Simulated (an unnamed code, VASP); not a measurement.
## Ta3RhN4 in VASP and in the unnamed code

Contents of INCAR:

```
ALGO = Normal
EDIFF = 1E-6
EDIFFG = -0.01
ENCUT = 600
GGA = PE
IBRION = 2
ISIF = 3
ISMEAR = 0
LASPH = T
LCHARG = F
LREAL = F
LWAVE = F
NELM = 60
NSW = 100
PREC = Accurate
SIGMA = 0.1
```

KPOINTS

```
k-points
0
Gamma
  10 10 4
```

POSCAR

```
Ta3RhN4
1.0
    2.9968381316      0.0000000000      0.0000000000
    0.0000000000      2.9968381316      0.0000000000
    0.0000000000      0.0000000000      9.9868341380
Ta Rh N
3 1 4
Direct
    0.5000000000      0.5000000000      0.7937321119
    0.0000000000      0.0000000000      0.5000000000
    0.5000000000      0.5000000000      0.2062678881
    0.0000000000      0.0000000000      0.0000000000
    0.0000000000      0.0000000000      0.2829799918
    0.5000000000      0.5000000000      0.0000000000
    0.0000000000      0.0000000000      0.7170200082
    0.5000000000      0.5000000000      0.5000000000
```

Input for the unnamed code:

```yaml
crystal:
  lattice:
    - [2.9968381316, 0.0, 0.0]
    - [0.0, 2.9968381316, 0.0]
    - [0.0, 0.0, 9.986834138]
  atoms:
    - { symbol: Ta, position: [0.5, 0.5, 0.7937321119] }
    - { symbol: Ta, position: [0.0, 0.0, 0.5] }
    - { symbol: Ta, position: [0.5, 0.5, 0.2062678881] }
    - { symbol: Rh, position: [0.0, 0.0, 0.0] }
    - { symbol: "N", position: [0.0, 0.0, 0.2829799918] }
    - { symbol: "N", position: [0.5, 0.5, 0.0] }
    - { symbol: "N", position: [0.0, 0.0, 0.7170200082] }
    - { symbol: "N", position: [0.5, 0.5, 0.5] }
basis:
  ecutwfc: 420
kpoints:
  mp_grid: { grid: [10, 10, 4] }
hamiltonian:
  xc: pbe
scf:
  occupations: { method: gaussian, width: 0.1 }
output:
  forces: true
  stress: true
  eigenvalues: true
  write_density: true
  write_potential: true
  elf: true
  volumetric_format: npy
relax:
  adjacent_minimum: "off"
  f_tol: 0.01
  max_steps: 80
  cell: { stress_tol: 0.05 }
```

Change from the starting cell: species swapped into the Mg3ZnO4 type (P4/mmm, No. 123).

Alike in both runs: task relaxation of cell and atoms; functional PBE; k mesh 10 × 10 × 4; occupations gaussian, width 0.1 eV; no spin polarisation.

```csv
,VASP,unnamed code
version,VASP 6.6.1,unnamed code
potentials or method,"VASP PAW PBE potentials, release 64 (Ta_pv, Rh_pv, N)","scalar-relativistic, plane waves, PAW"
plane-wave cutoff (eV),600,420
valence electrons in the cell,68,76
```

The unnamed code gave:

```
gap on the k mesh at the Fermi level, each at its own relaxed structure (eV)  : none
relaxed volume (Å³/atom)                                                      : 11.22
relaxed length of the cell vector where the two differ most in proportion (Å) : 2.990
```

**Question.** Which values does VASP return?

**Answer.** gap on the k mesh at the Fermi level, each at its own relaxed structure (eV): none; relaxed volume (Å³/atom): 11.24; relaxed length of the cell vector where the two differ most in proportion (Å): 2.991.

A gap of «none» marks a metal or a gap that the smearing closes. VASP's potentials hold 68 valence electrons a cell and the unnamed code's 76, so a difference there can come from the potentials and not from the codes.

Neither program's run includes spin-orbit coupling.

How long it took:

|  | VASP | unnamed code |
| --- | --- | --- |
| wall time | not given | 123 s |
| run on | 1 core | 1 thread |
| processor | virtual AMD Turin | Arm Neoverse V1 |
| launch command | `mpirun -np 1 vasp_std > vasp.out` | `dft run input.yaml --threads 1 --pin off --max-ram 2560MiB --backend cpu --events-out ev --progress --plain --runs-dir out` |

Each time is that of a single run on a shared host, so it is rough. The unnamed code's time covers its whole relaxation, of 7 steps. The unnamed code was a development build.
